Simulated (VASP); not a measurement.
# YAl15N15 (a cell with a defect) in VASP: notebook, part 2 of 2

VASP 6.6.1. The steps go on from the part before.

## 3. Single point, PBE

The input, INCAR:

```
  PREC = Accurate
  ENCUT = 520
  EDIFF = 1E-6
  ISMEAR = -1
  SIGMA = 0.01
  LREAL = Auto
  LASPH = T
  NELM = 120
  ALGO = Normal
  ISIF = 2
  LWAVE = F
  LCHARG = F
  GGA = PE
  NBANDS = 86
  NELECT = 128.0
  GGA_COMPAT = F
```

The input, KPOINTS:

```
Automatic mesh
0
Gamma
  1 1 1
  0.25 0.25 0.25
```

The input, POSCAR:

```
YAl15N15
1.0
    6.2595139100      0.0000000600      0.0000000000
   -3.1297570100      5.4208980300      0.0000000000
    0.0000000000      0.0000000000     10.0348065900
Al Y N
15 1 15
Direct
    0.3319511415      0.1674384899      0.1776645104
    0.3290435145      0.1704009142      0.7646606769
    0.1553924010      0.3433285371      0.9988620020
    0.3352298830      0.6766496915      0.2447850866
    0.1428870442      0.7638798901      0.5165328254
    0.3349225266      0.6673918159      0.7552541180
    0.1531062540      0.8201220473      0.9973548479
    0.8214914006      0.1633867573      0.2444702823
    0.7333970021      0.3560563112      0.5162911665
    0.8315807331      0.1643045018      0.7552469429
    0.6789368351      0.3461490972      0.9973317283
    0.8296187970      0.6697879079      0.2486028981
    0.6619523582      0.8344117405      0.5058576819
    0.8260685381      0.6734537212      0.7533433686
    0.6629440936      0.8357622547      1.0019079002
    0.2045847326      0.2885754314      0.4792372386
    0.1636274716      0.3352903855      0.1970576097
    0.3283769659      0.1704503525      0.9578522430
    0.1660630882      0.3332006948      0.6957307983
    0.3414603281      0.6801293732      0.4345562579
    0.1596803257      0.8294695760      0.1901609147
    0.3298945781      0.6717370369      0.9418125716
    0.1685345797      0.8416511369      0.6927910307
    0.8145212661      0.1551823972      0.4343448935
    0.6699766581      0.3400012230      0.1898970332
    0.8267295267      0.1688376991      0.9419079397
    0.6578313934      0.3312023120      0.6928508225
    0.8324820753      0.6673630328      0.4433611112
    0.6657150829      0.8329422422      0.1901263351
    0.8271121173      0.6720878958      0.9387070808
    0.6638851060      0.8354016134      0.6912348472
```

Potentials or basis: VASP PAW PBE potentials, release 64 (Al, Y_sv, N).

The run is started by

```console
$ cat potpaw_PBE.64/Al/POTCAR potpaw_PBE.64/Y_sv/POTCAR potpaw_PBE.64/N/POTCAR > POTCAR
$ mpirun -np 1 vasp_std > vasp.out
```

OUTCAR:

```text
PREC = Accurate
   ENCUT = 520
   EDIFF = 1E-6
   ISMEAR = -1
   LREAL = Auto
   LASPH = T
   NELM = 120
   ISIF = 2
   GGA = PE
   NELECT = 128.0

 ion  position               nearest neighbor table
   1  0.332  0.167  0.178-  17 1.83  21 1.84  25 1.84  18 2.21  11 2.61   7 2.61   3 2.62   8 3.15
                             4 3.16  12 3.21  12 3.21   4 3.25   8 3.25  16 3.31
   2  0.329  0.170  0.765-  19 1.90  27 1.92  23 1.92  18 1.94  11 3.01   3 3.01   7 3.01   6 3.09
                            10 3.10  14 3.13  14 3.13  16 3.15  10 3.17   6 3.17   9 3.32   5 3.33
   3  0.155  0.343  0.999-  22 1.87  26 1.87  18 1.92  17 1.99   1 2.62  11 2.99   7 2.99   2 3.01
                            10 3.01   6 3.01   8 3.06   4 3.06  15 3.13  15 3.13   7 3.27  11 3.27
   4  0.335  0.677  0.245-  21 1.86  29 1.87  20 1.90  17 1.91  15 3.02   8 3.05   7 3.05   3 3.06
                            12 3.12   5 3.14  12 3.14   1 3.16  13 3.16  16 3.18   8 3.21   1 3.25
   5  0.143  0.764  0.517-  20 1.77  23 1.82  28 1.87   9 2.56   6 2.88  14 2.96  13 3.05  16 3.13
                             4 3.14  12 3.20  16 3.21  13 3.26   2 3.33
   6  0.335  0.667  0.755-  22 1.87  31 1.90  19 1.91  23 1.95   5 2.88   3 3.01   7 3.03  15 3.05
                            14 3.06  13 3.07   2 3.09  10 3.11  10 3.15   2 3.17  14 3.20  16 3.47
[... 273 lines left out ...]
      6      -8.3824      2.00000
[... 463 lines left out ...]
     75      12.3419      0.00000
     76      12.4021      0.00000
 [bands above 76 left out]

------------------------ aborting loop because EDIFF is reached ----------------------------------------

  FORCE on cell =-STRESS in cart. coord.  units (eV):
  Direction    XX          YY          ZZ          XY          YZ          ZX
  --------------------------------------------------------------------------------------
  -------------------------------------------------------------------------------------
  Total      -18.2390584    -18.0789286    -17.8964835      0.2127396      0.2908138     -0.3216945
  in kB      -85.8207175    -85.0672545    -84.2087906      1.0010090      1.3683736     -1.5136775
  external PRESSURE =     -85.0322542 kB  Pullay stress =       0.0000000 kB

 VOLUME and BASIS-vectors are now :
 -----------------------------------------------------------------------------
  energy-cutoff  :      520.00
  volume of cell :      340.50
      direct lattice vectors                 reciprocal lattice vectors
     6.259513910  0.000000060  0.000000000     0.159756813  0.092235641  0.000000000
    -3.129757010  5.420898030  0.000000000    -0.000000002  0.184471279  0.000000000
     0.000000000  0.000000000 10.034806590     0.000000000  0.000000000  0.099653141

 POSITION                                       TOTAL-FORCE (eV/Angst)
 -----------------------------------------------------------------------------------
      1.55381      0.90767      1.78283         0.193036     -0.113303      0.003160
      1.52634      0.92373      7.67322         0.152287     -0.085986     -0.032545
     -0.10185      1.86115     10.02339        -0.152286      0.076695     -0.031442
     -0.01937      3.66805      2.45637         0.111847     -0.060965     -0.055974
     -1.49636      4.14091      5.18331        -0.040400      0.245742      0.128944
      0.00768      3.61786      7.57883         0.066609     -0.029885     -0.019066
[... 23 lines left out ...]
      3.07385      3.64332      9.41974         0.170361     -0.093664     -0.025974
      1.54099      4.52863      6.93641        -0.181082      0.099797     -0.037991
 -----------------------------------------------------------------------------------
    total drift:                               -0.006268     -0.003728     -0.012603

  FREE ENERGIE OF THE ION-ELECTRON SYSTEM (eV)
  ---------------------------------------------------
  free  energy   TOTEN  =      -252.1070721793 eV

  energy  without entropy=     -252.1070721793  energy(sigma->0) =     -252.10707218
```

It took 8 min on 1 thread of Intel Xeon 8481C, shared host; peak memory 0.5 GiB.

What came out:

```yaml
Free_energy: -252.1071 eV
Largest_force: 0.346 eV/Å
```

Forces in eV/Å, atoms in the order of the input:
```
Al   0.193 -0.113  0.003
Al   0.152 -0.086 -0.033
Al  -0.152  0.077 -0.031
Al   0.112 -0.061 -0.056
Al  -0.040  0.246  0.129
Al   0.067 -0.030 -0.019
Al  -0.081  0.091  0.012
Al   0.122 -0.061 -0.068
Al  -0.239 -0.096  0.122
Al   0.058 -0.038 -0.015
Al  -0.125  0.022 -0.004
Al   0.112 -0.063  0.012
Al  -0.029  0.013  0.004
Al   0.135 -0.080  0.002
Al  -0.145  0.086 -0.002
Y   -0.061  0.086 -0.250
N   -0.258  0.106  0.114
N    0.169 -0.085  0.035
N   -0.194  0.090 -0.015
N    0.269 -0.216  0.027
N   -0.131  0.122 -0.042
N    0.205 -0.114  0.030
N   -0.151  0.021  0.093
N    0.310 -0.096  0.041
N   -0.180  0.041 -0.030
N    0.228 -0.113  0.013
N   -0.086  0.111  0.103
N   -0.079  0.037 -0.095
N   -0.171  0.097 -0.013
N    0.170 -0.094 -0.026
N   -0.181  0.100 -0.038
```

Levels at points of the mesh, in eV from the Fermi level:
```tsv
k point	band 61	band 62	band 63	band 64	band 65	band 66	band 67	band 68
(0.25, 0.25, 0.25)	-0.78	-0.68	-0.57	-0.39	1.93	2.77	3.67	4.15
```

Caveat: the k points lie up to 0.58 Å⁻¹ apart; the cell carries a net charge on a neutralising background, which shifts energy and pressure; the cell is charged against a uniform background, so pressure and absolute levels hang on convention.
